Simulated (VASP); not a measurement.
# TePbS: relaxation of cell and atoms with PBE

TePbS, a slab with vacuum:

```
CELL_PARAMETERS angstrom
3.60571 0.00000 0.00000
-1.80285 3.12263 0.00000
0.00000 0.00000 18.00000
ATOMIC_POSITIONS crystal
Pb 0.33333 0.66667 0.50000
S 0.66667 0.33333 0.59779
Te 0.66667 0.33333 0.40221
```

| Property | Result |
| --- | --- |
| Program | VASP 6.6.1 |
| Task | relaxation of cell and atoms |
| Functional | PBE |
| Potentials or basis | VASP PAW PBE potentials, release 64 (Pb_d, S, Te) |
| Cutoff | 500 eV |
| k mesh | 12 × 12 × 1 |
| Occupations | fermi-dirac, width 0.02 eV |
| Spin | no spin polarisation |
| Dipole correction | yes |
| Further INCAR settings | ALGO = Normal; EDIFF = 1e-07; NELMDL = -8; IBRION = 2; EDIFFG = -0.005; NSW = 80; ISIF = 3 |

```json
{"Relaxed cell": "a = 3.730 Å, b = 3.730 Å, c = 18.000 Å, α = 90.00°, β = 90.00°, γ = 120.00°", "Space group after relaxing (to 0.1 Å)": "P3m1 (No. 156)", "Energy gained by relaxing": "616.1 meV/atom", "Ionic steps": "27", "Band gap on the k mesh": "zero (bands 13 and 14 overlap by 2.15 eV)"}
```

Forces on the atoms (eV/Å):
```
Pb   0.000  0.000 -0.001
S    0.000  0.000 -0.001
Te   0.000  0.000  0.002
```

The path:
| step | energy change (eV) | largest force (eV/Å) | pressure (GPa) | volume (Å³) |
| --- | --- | --- | --- | --- |
| 1 | 0.0000 | 4.8257 | 6.88 | 202.67 |
| 2 | -1.4152 | 0.5401 | -0.93 | 263.71 |
| 3 | -1.4552 | 0.8748 | -0.15 | 248.44 |
| 4 | -1.4578 | 0.8103 | -0.29 | 250.80 |
| 5 | -1.5447 | 0.7807 | 0.12 | 242.89 |
| 6 | -1.5915 | 1.5710 | 1.55 | 225.35 |
| 7 | -1.6072 | 0.9942 | 0.88 | 232.14 |
| 8 | -1.6764 | 0.9236 | 0.81 | 228.75 |
| 9 | -1.7934 | 0.7690 | 0.75 | 220.24 |
| 10 | -1.7950 | 0.6329 | 1.16 | 203.69 |
| 11 | -1.8042 | 0.7031 | -0.75 | 214.85 |
| 12 | -1.8350 | 0.1223 | 0.07 | 209.42 |
| 13 | -1.8396 | 0.0658 | 0.01 | 211.81 |
| 14 | -1.8410 | 0.1016 | -0.05 | 214.14 |
| 15 | -1.8419 | 0.0740 | -0.12 | 214.86 |
| 16 | -1.8422 | 0.0910 | -0.18 | 215.47 |
| 17 | -1.8427 | 0.0904 | -0.17 | 215.39 |
| 18 | -1.8440 | 0.0878 | -0.13 | 215.14 |
| 19 | -1.8457 | 0.0815 | -0.06 | 214.63 |
| 20 | -1.8459 | 0.0738 | 0.09 | 213.63 |
| 21 | -1.8464 | 0.0746 | 0.02 | 214.09 |
| 22 | -1.8475 | 0.0391 | 0.02 | 215.00 |
| 23 | -1.8483 | 0.0204 | 0.02 | 216.43 |
| 24 | -1.8484 | 0.0298 | 0.02 | 216.71 |
| 25 | -1.8484 | 0.0181 | -0.04 | 217.34 |
| 26 | -1.8484 | 0.0073 | -0.01 | 217.04 |
| 27 | -1.8484 | 0.0023 | -0.01 | 216.93 |

Final structure:
```cif
data_structure
_symmetry_space_group_name_H-M 'P 1'
_symmetry_Int_Tables_number 1
_cell_length_a 3.7304
_cell_length_b 3.7304
_cell_length_c 18.0000
_cell_angle_alpha 90.000
_cell_angle_beta 90.000
_cell_angle_gamma 120.000
_cell_volume 216.93
loop_
_atom_site_label
_atom_site_type_symbol
_atom_site_fract_x
_atom_site_fract_y
_atom_site_fract_z
_atom_site_occupancy
Pb1 Pb 0.33333 0.66667 0.52297 1
S1 S 0.66667 0.33333 0.61087 1
Te1 Te 0.66667 0.33333 0.36616 1
```

Levels at points of the mesh, in eV from the Fermi level:
```csv
k point,band 11,band 12,band 13,band 14,band 15,band 16
"(0.00, 0.00, 0.00)",-0.58,-0.11,1.67,1.67,3.41,5.24
"(0.50, 0.00, 0.00)",-1.62,-1.32,-0.57,0.34,2.20,4.09
```

Wall time 35 min on 1 thread of Intel(R) Xeon(R) Platinum 8375C CPU @ 2.90GHz (Ice Lake) (shared host), peak memory 0.39 GiB.

Caveat: the relaxation moved the vacuum too, so the length across it says nothing of the material; spin-orbit coupling is left out, which moves the levels of the heavy elements.
